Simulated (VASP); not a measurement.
# KTaO3 (Pm-3m) in VASP: further runs, part 2 of 2

VASP 6.6.1. The steps go on from the part before.

### 3 Relaxation of cell and atoms, PBE

This run uses another cell than the first one, of 13.03 Å³/atom.

Contents of INCAR:

```
PREC     = Accurate       # precision mode
ENCUT    = 600            # plane-wave cutoff, eV
EDIFF    = 1E-7           # SCF threshold, eV
ISMEAR   = 0              # smearing method
SIGMA    = 0.02           # smearing width, eV
LREAL    = F              # projectors in reciprocal space
LASPH    = T              # aspherical terms in the spheres
NELM     = 120            # most SCF steps
ALGO     = Normal         # electronic algorithm
ISIF     = 3              # what is computed and relaxed
LWAVE    = F              # write WAVECAR
LCHARG   = F              # write CHGCAR
GGA      = PE             # functional
IBRION   = 2              # ionic algorithm
NSW      = 70             # ionic steps
EDIFFG   = -0.02          # ionic threshold
GGA_COMPAT= F            
NELMIN   = 4
```

Contents of KPOINTS:

```
Automatic mesh
0
Gamma
  8 8 8
```

Contents of POSCAR:

```
KTaO3
1.0
    4.0238914405      0.0000000000      0.0000000000
    0.0000000000      4.0238914405      0.0000000000
    0.0000000000      0.0000000000      4.0238914405
K Ta O
1 1 3
Direct
    0.5000000000      0.5000000000      0.5000000000
    0.0000000000      0.0000000000      0.0000000000
    0.0000000000      0.5000000000      0.0000000000
    0.0000000000      0.0000000000      0.5000000000
    0.5000000000      0.0000000000      0.0000000000
```

Potentials or basis: VASP PAW PBE potentials, release 64 (K_sv, Ta_pv, O).

On the command line:

```console
$ cat potpaw_PBE.64/K_sv/POTCAR potpaw_PBE.64/Ta_pv/POTCAR potpaw_PBE.64/O/POTCAR > POTCAR
$ mpirun -np 1 vasp_std > vasp.out
```

OUTCAR:

```text
PREC = Accurate
   ENCUT = 600
   EDIFF = 1E-7
   ISMEAR = 0
   LREAL = F
   LASPH = T
   NELM = 120
   ISIF = 3
   GGA = PE
   IBRION = 2
   NSW = 70
   EDIFFG = -0.02
   NELMIN = 4

 ion  position               nearest neighbor table
   1  0.500  0.500  0.500-   3 2.85   4 2.85   5 2.85   3 2.85   5 2.85   4 2.85   5 2.85   5 2.85
                             3 2.85   4 2.85   3 2.85   4 2.85   2 3.48   2 3.48   2 3.48   2 3.48
   2  0.000  0.000  0.000-   3 2.01   4 2.01   5 2.01   4 2.01   3 2.01   5 2.01   1 3.48   1 3.48
                             1 3.48   1 3.48   1 3.48   1 3.48   1 3.48   1 3.48
   3  0.000  0.500  0.000-   2 2.01   2 2.01   1 2.85   1 2.85   1 2.85   1 2.85
   4  0.000  0.000  0.500-   2 2.01   2 2.01   1 2.85   1 2.85   1 2.85   1 2.85
   5  0.500  0.000  0.000-   2 2.01   2 2.01   1 2.85   1 2.85   1 2.85   1 2.85

  LATTYP: Found a simple cubic cell.
 ALAT       =     4.0238914405

[... 271 lines left out ...]
  free energy    TOTEN  =       -41.07564093 eV

  energy without entropy =      -41.07564093  energy(sigma->0) =      -41.07564093

 E-fermi :   1.7513     XC(G=0): -10.7223

 val. band max:        1.6027924283   @ k =   0.5000   0.5000   0.5000
 cond. band min:       3.7150238073   @ k =   0.0000   0.0000   0.0000
 fundamental gap:      2.1122313790
 Fermi energy:         1.7513410861

 k-point     1 :       0.0000    0.0000    0.0000
  band No.  band energies     occupation
      1     -32.6515      2.00000
      2     -32.6515      2.00000
      3     -32.6515      2.00000
      4     -25.7442      2.00000
      5     -15.8430      2.00000
      6     -15.1461      2.00000
[... 613 lines left out ...]
     22       7.4561      0.00000
     23       9.5955      0.00000

 [... further k-points ...]

------------------------ aborting loop because EDIFF is reached ----------------------------------------

  FORCE on cell =-STRESS in cart. coord.  units (eV):
  Direction    XX          YY          ZZ          XY          YZ          ZX
  --------------------------------------------------------------------------------------
  -------------------------------------------------------------------------------------
  Total        0.0017841      0.0017841      0.0017841      0.0000000      0.0000000     -0.0000000
  in kB        0.0437616      0.0437616      0.0437616      0.0000000      0.0000000     -0.0000000
  external PRESSURE =       0.0437616 kB  Pullay stress =       0.0000000 kB
[... 20 lines left out ...]
  FREE ENERGIE OF THE ION-ELECTRON SYSTEM (eV)
  ---------------------------------------------------
  free  energy   TOTEN  =       -41.0756409261 eV

  energy  without entropy=      -41.0756409261  energy(sigma->0) =      -41.07564093

 reached required accuracy - stopping structural energy minimisation
```

It took 97 s on 1 thread of Intel Xeon (Emerald Rapids), shared host; peak memory 0.23 GiB.

What came out:

| Item | Value |
| --- | --- |
| Free energy | -41.0756 eV |
| Relaxed volume | 13.06 Å³/atom |
| Relaxed cell | a = 4.027 Å, b = 4.027 Å, c = 4.027 Å, α = 90.00°, β = 90.00°, γ = 90.00° |
| Space group after relaxing (to 0.1 Å) | Pm-3m (No. 221) |
| Energy gained by relaxing | 0.0 meV/atom |
| Ionic steps | 3 |
| Pressure after relaxing | 0.0 GPa |
| Band gap on the k mesh | 2.11 eV (least direct gap 2.74 eV) |

The path:
```csv
step,energy change (eV),largest force (eV/Å),pressure (GPa),volume (Å³)
1,0.0000,0.0000,0.49,65.15
2,0.0001,0.0000,-0.59,65.53
3,-0.0002,0.0000,0.00,65.32
```

Final structure:
```
CELL_PARAMETERS angstrom
4.02730 0.00000 0.00000
0.00000 4.02730 0.00000
0.00000 0.00000 4.02730
ATOMIC_POSITIONS crystal
K 0.50000 0.50000 0.50000
Ta 0.00000 0.00000 0.00000
O 0.00000 0.50000 0.00000
O 0.00000 0.00000 0.50000
O 0.50000 0.00000 0.00000
```

Caveat: spin-orbit coupling is left out, which moves the levels of the heavy elements. A k mesh can miss the band edges.

### 4 Relaxation of cell and atoms, PBE

Contents of INCAR:

```
SYSTEM = KTaO3
PREC = Accurate ; ENCUT = 600
EDIFF = 1E-7 ; ISMEAR = 0
SIGMA = 0.1 ; LREAL = .False.
LASPH = .True. ; NELM = 120
ALGO = Normal ; ISIF = 3
LWAVE = .False. ; LCHARG = .False.
GGA = PE ; IBRION = 2
NSW = 60 ; EDIFFG = -0.04
GGA_COMPAT = .False. ; NELMIN = 4
```

Contents of KPOINTS:

```
Automatic mesh
0
Gamma
  4 4 4
  0 0 0
```

Edit POSCAR of step 3 so:

```diff
@@ -2,5 +2,5 @@
 1.0
-    4.0238914405      0.0000000000      0.0000000000
-    0.0000000000      4.0238914405      0.0000000000
-    0.0000000000      0.0000000000      4.0238914405
+    3.9948810000      0.0000000000      0.0000000000
+    0.0000000000      3.9948810000      0.0000000000
+    0.0000000000      0.0000000000      3.9948810000
 K Ta O
```

On the command line:

```console
$ cat potpaw_PBE.64/K_sv/POTCAR potpaw_PBE.64/Ta_pv/POTCAR potpaw_PBE.64/O/POTCAR > POTCAR
$ mpirun -np 1 vasp_std > vasp.out
```

It took 35 s on 1 thread of Intel Xeon 8481C, shared host; peak memory 0.2 GiB.

Results (log left out):

| Quantity | Value |
| --- | --- |
| Free energy | -41.0476 eV |
| Relaxed volume | 13.07 Å³/atom |
| Relaxed cell | a = 4.028 Å, b = 4.028 Å, c = 4.028 Å, α = 90.00°, β = 90.00°, γ = 90.00° |
| Space group after relaxing (to 0.1 Å) | Pm-3m (No. 221) |
| Energy gained by relaxing | 4.7 meV/atom |
| Ionic steps | 3 |
| Pressure after relaxing | 0.0 GPa |
| Band gap on the k mesh | 2.09 eV (least direct gap 2.73 eV) |

Step by step:
```tsv
step	energy change (eV)	largest force (eV/Å)	pressure (GPa)	volume (Å³)
1	0.0000	0.0000	4.89	63.75
2	0.0129	0.0000	-5.47	67.41
3	-0.0236	0.0000	-0.04	65.35
```

Final structure:
```xyz
5
Lattice="4.0279 0.0000 0.0000 0.0000 4.0279 0.0000 0.0000 0.0000 4.0279" Properties=species:S:1:pos:R:3 pbc="T T T"
K     2.0140    2.0140    2.0140
Ta    0.0000    0.0000    0.0000
O     0.0000    2.0140    0.0000
O     0.0000    0.0000    2.0140
O     2.0140    0.0000    0.0000
```

Levels at points of the mesh, in eV from the valence-band top:
| k point | band 15 | band 16 | band 17 | band 18 | band 19 | band 20 | band 21 | band 22 | band 23 |
| --- | --- | --- | --- | --- | --- | --- | --- | --- | --- |
| (0.00, 0.00, 0.00) | -1.01 | -1.01 | -0.63 | -0.63 | -0.63 | 2.09 | 2.09 | 2.09 | 6.39 |
| (0.50, 0.00, 0.00) | -2.31 | -2.07 | -1.44 | -0.85 | -0.85 | 2.24 | 4.81 | 4.81 | 6.44 |
| (0.50, 0.50, 0.00) | -2.73 | -1.71 | -1.40 | -1.40 | -0.04 | 4.84 | 4.84 | 6.08 | 7.27 |
| (0.50, 0.50, 0.50) | -3.81 | -3.81 | 0.00 | 0.00 | 0.00 | 6.19 | 6.19 | 6.19 | 8.82 |

Caveat: spin-orbit coupling is left out, which moves the levels of the heavy elements.

### 5 Overview

```csv
task,cell,k mesh,smearing,gap on the mesh (eV),pressure (GPa),relaxed volume (Å³/atom)
single point,"a = 3.995 Å, 5 atoms",4 × 4 × 4,gaussian 0.1 eV,2.15,4.9,-
relaxation of cell and atoms,"relaxed from a = 4.024 Å, 5 atoms",8 × 8 × 8,gaussian 0.02 eV,2.11,0.0,13.06
relaxation of cell and atoms,"relaxed from a = 3.995 Å, 5 atoms",4 × 4 × 4,gaussian 0.1 eV,2.09,0.0,13.07
```

Alike in all rows: level PBE; potentials or basis VASP PAW PBE potentials, release 64 (K_sv, Ta_pv, O); no spin polarisation; cutoff (eV) 600.

Caveats: spin-orbit coupling is left out, which moves the levels of the heavy elements; the cell stands under pressure (at least some runs).

Total energies depend on the potentials used, so only differences within one code and one set of settings carry meaning.
